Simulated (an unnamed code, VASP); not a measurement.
**One calculation of Cd, two programs**

```
Cd
1.0
     0.00000    3.07726    3.07726
     3.07726    0.00000    3.07726
     3.07726    3.07726    0.00000
Cd
2
Direct
  0.12500 0.12500 0.12500
  0.87500 0.87500 0.87500
```

Alike in both runs: task relaxation of cell and atoms; functional PBE; k mesh 9 × 9 × 9; occupations fermi-dirac, width 0.1 eV; no spin polarisation.

|  | VASP | unnamed code |
| --- | --- | --- |
| version | VASP 6.6.1 | unnamed code |
| potentials or method | VASP PAW PBE potentials, release 64 (Cd_sv_GW) | plane waves (420 eV) with PAW, scalar-relativistic |
| plane-wave cutoff (eV) | 630 | 420 |
| valence electrons in the cell | 40 | 40 |

VASP gave:

| Quantity | Value |
| --- | --- |
| relaxed volume (Å³/atom) | 34.97 |
| relaxed length of the cell vector where the two differ most in proportion (Å) | 4.624 |

Question: Which values does the unnamed code return?

Answer: Relaxed volume (Å³/atom): 37.27; relaxed length of the cell vector where the two differ most in proportion (Å): 4.724.

One of these differences is far larger than is usual between the two programs; its cause wasn't traced.

Noted on VASP's run: the volume moved by over 15 %.
